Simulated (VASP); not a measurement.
# BH2N in VASP: further runs

Runs on BH2N. Level: PBE+D3(BJ). Tasks: single point.

Everything below comes from runs of VASP 6.6.1. Logs are shortened: lines on timing, memory, paths and dates and some standing lists are left out, and cuts for length are marked.

## 1. The cell of the first run

The cell holds a slab with vacuum, 4 atoms: a = 2.531 Å, b = 2.531 Å, c = 32.000 Å, α = 90.00°, β = 90.00°, γ = 120.00°.

## 2. Single point, PBE+D3(BJ)

INCAR

```
ALGO     = Normal         # electronic algorithm
DIPOL    = 0.5 0.5 0.501
EDIFF    = 1E-6           # SCF threshold, eV
ENCUT    = 520            # plane-wave cutoff, eV
GGA      = PE             # functional
GGA_COMPAT= F            
IDIPOL   = 3            
ISIF     = 2              # what is computed and relaxed
ISMEAR   = 0              # smearing method
IVDW     = 12             # dispersion correction
LASPH    = T              # aspherical terms in the spheres
LCHARG   = F              # write CHGCAR
LDIPOL   = T            
LREAL    = F              # projectors in reciprocal space
LWAVE    = F              # write WAVECAR
NBANDS   = 13             # bands
NELM     = 120            # most SCF steps
NELMDL   = -8           
PREC     = Accurate       # precision mode
SIGMA    = 0.1            # smearing width, eV
```

KPOINTS

```
k-points
0
Gamma
  9 9 1
```

POSCAR

```
BH2N
1.0
    2.5311500000      0.0000000000      0.0000000000
   -1.2655750000      2.1920402008      0.0000000000
    0.0000000000      0.0000000000     32.0000000000
B N H
1 1 2
Direct
    0.3333333333      0.6666666667      0.5080729167
    0.6666666667      0.3333333333      0.4919270833
    0.3333333333      0.6666666667      0.5440104167
    0.6666666667      0.3333333333      0.4600520833
```

Potentials or basis: VASP PAW PBE potentials, release 64 (B, N, H).

Launch:

```console
$ cat potpaw_PBE.64/B/POTCAR potpaw_PBE.64/N/POTCAR potpaw_PBE.64/H/POTCAR > POTCAR
$ mpirun -np 1 vasp_std > vasp.out
```

OUTCAR:

```text
EDIFF = 1E-6
   ENCUT = 520
   GGA = PE
   ISIF = 2
   ISMEAR = 0
   IVDW = 12
   LASPH = T
   LREAL = F
   NELM = 120
   NELMDL = -8
   PREC = Accurate
 IVDW          = 12

 ion  position               nearest neighbor table
   1  0.333  0.667  0.508-   3 1.15   2 1.55   2 1.55   2 1.55
   2  0.667  0.333  0.492-   4 1.02   1 1.55   1 1.55   1 1.55
   3  0.333  0.667  0.544-   1 1.15
   4  0.667  0.333  0.460-   2 1.02

  LATTYP: Found a hexagonal cell.
 ALAT       =     2.5311500000
 C/A-ratio  =    12.6424747644

  Lattice vectors:

 A1 = (   2.5311500000,   0.0000000000,   0.0000000000)
 A2 = (  -1.2655750000,   2.1920402008,   0.0000000000)
 A3 = (   0.0000000000,   0.0000000000,  32.0000000000)

Analysis of symmetry for initial positions (statically):
=====================================================================
 Subroutine PRICEL returns:
 Original cell was already a primitive cell.

 Routine SETGRP: Setting up the symmetry group for a
 hexagonal supercell.

 Subroutine GETGRP returns: Found  6 space group operations
 (whereof  6 operations were pure point group operations)
 out of a pool of 24 trial point group operations.

The static configuration has the point symmetry C_3v.

Analysis of symmetry for dynamics (positions and initial velocities):
=====================================================================
 Subroutine PRICEL returns:
 Original cell was already a primitive cell.

 Routine SETGRP: Setting up the symmetry group for a
 hexagonal supercell.

 Subroutine GETGRP returns: Found  6 space group operations
 (whereof  6 operations were pure point group operations)
 out of a pool of 24 trial point group operations.

The dynamic configuration has the point symmetry C_3v.

 Subroutine INISYM returns: Found  6 space group operations
 (whereof  6 operations are pure point group operations),
 and found     1 'primitive' translations

----------------------------------------------------------------------------------------

                                     Primitive cell

  volume of cell :     177.5482

  direct lattice vectors                    reciprocal lattice vectors
     2.531150000  0.000000000  0.000000000     0.395077336  0.228098007  0.000000000
    -1.265575000  2.192040201  0.000000000     0.000000000  0.456196013  0.000000000
     0.000000000  0.000000000 32.000000000     0.000000000  0.000000000  0.031250000

  length of vectors
     2.531150000  2.531150000 32.000000000     0.456196013  0.456196013  0.031250000

  position of ions in fractional coordinates (direct lattice)
     0.333333333  0.666666667  0.508072917
[... 91 lines left out ...]
  Fermi-wavevector in a.u.,A,eV,Ry     =   0.627532  1.185864  5.357929  0.393797
  Thomas-Fermi vector in A             =   1.689164
   LORBIT       =      0    0 simple, 1 ext, 2 COOP (PROOUT), +10 PAW based schemes
   GGA     = PE    functional components
   LHFCALC =     F    Hartree Fock is set to
   AEXX    =    0.0000 exact exchange contribution
   IVDW    =    12    specifies the selected vdW correction
   LEPSILON=     F    determine dielectric tensor
   LRPA    =     F    only Hartree local field effects (RPA)
 non-spin polarized calculation
 Gauss-broadening in eV      SIGMA  =   0.10
  energy-cutoff  :      520.00
  volume of cell :      177.55
 maximum number of plane-waves:      4823
 NGX is ok and might be reduce to    20
   NGX =  9   NGY =  9   NGZ =119

 number of electron      10.0000000 magnetization

 number of electron       9.9999999 magnetization

 dipolmoment           0.000000      0.000000      0.137594 electrons x Angstroem

 Free energy of the ion-electron system (eV)
  ---------------------------------------------------
  ext. energy  EPLUGINS =         0.00000000
  ---------------------------------------------------
  free energy    TOTEN  =       -23.86771802 eV

  energy without entropy =      -23.86771802  energy(sigma->0) =      -23.86771802

 E-fermi :  -4.3409     XC(G=0):  -1.7296

 val. band max:       -4.8144475883   @ k =   0.0000   0.0000   0.0000
 cond. band min:      -2.1860382016   @ k =   0.0000   0.0000   0.0000
 fundamental gap:      2.6284093866
 Fermi energy:        -4.3408539527

 k-point     1 :       0.0000    0.0000    0.0000
  band No.  band energies     occupation
      1     -22.8790      2.00000
      2     -13.5783      2.00000
      3      -6.8451      2.00000
      4      -4.8144      2.00000
      5      -4.8144      2.00000
      6      -2.1860      0.00000
      7      -1.1701      0.00000
      8      -0.5217      0.00000
      9       0.3254      0.00000
     10       1.4830      0.00000
     11       2.5484      0.00000
     12       2.9956      0.00000
     13       3.3634      0.00000
[... 162 lines left out ...]
  band No.  band energies     occupation
      1     -19.3861      2.00000
      2     -11.5962      2.00000
      3     -11.1428      2.00000
      4     -10.1985      2.00000
      5      -5.5457      2.00000
      6       3.9737      0.00000
      7       4.8434      0.00000
      8       6.3069      0.00000
      9       7.4747      0.00000
     10       8.7298      0.00000
     11       9.0768      0.00000
     12       9.1906      0.00000
     13       9.2431      0.00000

------------------------ aborting loop because EDIFF is reached ----------------------------------------

 vacuum level on the upper side and lower side of the slab       (xc-potential included)         2.197        -2.215

 Edisp (eV)   -0.28536

 E8    (eV) :    -0.0809

  FORCE on cell =-STRESS in cart. coord.  units (eV):
  Direction    XX          YY          ZZ          XY          YZ          ZX
  --------------------------------------------------------------------------------------
  -------------------------------------------------------------------------------------
  Total       1.65926     1.65926     2.15191     0.00000     0.00000    -0.00000
  in kB      14.97298    14.97298    19.41865     0.00000     0.00000    -0.00000
  external pressure =       16.45 kB  Pullay stress =        0.00 kB

 VOLUME and BASIS-vectors are now :
 -----------------------------------------------------------------------------
  energy-cutoff  :      520.00
  volume of cell :      177.55
      direct lattice vectors                 reciprocal lattice vectors
     2.531150000  0.000000000  0.000000000     0.395077336  0.228098007  0.000000000
    -1.265575000  2.192040201  0.000000000     0.000000000  0.456196013  0.000000000
     0.000000000  0.000000000 32.000000000     0.000000000  0.000000000  0.031250000

 POSITION                                       TOTAL-FORCE (eV/Angst)
 -----------------------------------------------------------------------------------
     -0.00000      1.46136     16.25833        -0.000000      0.000000     -0.899713
      1.26558      0.73068     15.74167         0.000000     -0.000000      0.226527
     -0.00000      1.46136     17.40833        -0.000000      0.000000      1.245235
      1.26558      0.73068     14.72167        -0.000000      0.000000     -0.572049
 -----------------------------------------------------------------------------------
    total drift:                               -0.000000      0.000000      0.000043

  FREE ENERGIE OF THE ION-ELECTRON SYSTEM (eV)
  ---------------------------------------------------
  free  energy   TOTEN  =       -24.1530781610 eV

  energy  without entropy=      -24.1530781610  energy(sigma->0) =      -24.15307816

 vacuum level on the upper side and lower side of the slab         3.185        -1.301
```

Run time: 94 s. Hardware: 1 thread of Intel Xeon (Emerald Rapids), shared host; peak memory 0.31 GiB.

Results:

```yaml
Free_energy: -24.1531 eV
Largest_force: 1.245 eV/Å
Band_gap_on_the_k_mesh: 2.63 eV
Dispersion_energy_per_atom: -0.071 eV
```

Forces in eV/Å, atoms in the order of the input:
```
B    0.000  0.000 -0.900
N    0.000  0.000  0.227
H    0.000  0.000  1.245
H    0.000  0.000 -0.572
```

Levels at points of the mesh, in eV from the valence-band top:
| k point | band 1 | band 2 | band 3 | band 4 | band 5 | band 6 | band 7 | band 8 | band 9 | band 10 |
| --- | --- | --- | --- | --- | --- | --- | --- | --- | --- | --- |
| (0.00, 0.00, 0.00) | -18.06 | -8.76 | -2.03 | 0.00 | 0.00 | 2.63 | 3.64 | 4.29 | 5.14 | 6.30 |

## 3. Single point, PBE+D3(BJ)

This run uses another cell than the first one.

INCAR

```
SYSTEM = BH2N
ALGO = Normal
DIPOL = 0.5 0.5 0.501
EDIFF = 1E-6
ENCUT = 520
GGA = PE
GGA_COMPAT = .False.
IDIPOL = 3
ISIF = 2
ISMEAR = 0
IVDW = 12
LASPH = .True.
LCHARG = .False.
LDIPOL = .True.
LREAL = .False.
LWAVE = .False.
NBANDS = 13
NELM = 120
NELMDL = -8
PREC = Accurate
SIGMA = 0.02
```

KPOINTS

```
k-points
0
Gamma
  12 12 1
  0 0 0
```

POSCAR

```
BH2N
1.0
    2.5834822261      0.0000000000      0.0000000000
   -1.2917411130      2.2373612380      0.0000000000
    0.0000000000      0.0000000000     32.0000000000
B N H
1 1 2
Direct
    0.3333333333      0.6666666667      0.5078036268
    0.6666666667      0.3333333333      0.4916725370
    0.3333333333      0.6666666667      0.5452298872
    0.6666666667      0.3333333333      0.4593564490
```

Potentials or basis: VASP PAW PBE potentials, release 64 (B, N, H).

Launch:

```console
$ cat potpaw_PBE.64/B/POTCAR potpaw_PBE.64/N/POTCAR potpaw_PBE.64/H/POTCAR > POTCAR
$ mpirun -np 1 vasp_std > vasp.out
```

It took 2.9 min on 1 thread of Intel Xeon 8481C, shared host; peak memory 0.32 GiB.

The run converged. Its results:

```
Free energy                : -24.2212 eV
Largest force              : 0.019 eV/Å
Band gap on the k mesh     : 2.84 eV
Dispersion energy per atom : -0.068 eV
```

Forces on the atoms (eV/Å):
```
B    0.000  0.000  0.013
N    0.000  0.000 -0.001
H    0.000  0.000  0.007
H    0.000  0.000 -0.019
```

Levels at points of the mesh, in eV from the valence-band top:
```
           k point  band 3  band 4  band 5  band 6  band 7  band 8
(0.00, 0.00, 0.00)   -1.70    0.00    0.00    2.84    3.87    4.52
(0.50, 0.00, 0.00)   -5.55   -2.34   -0.67    7.45    8.79    9.58
```
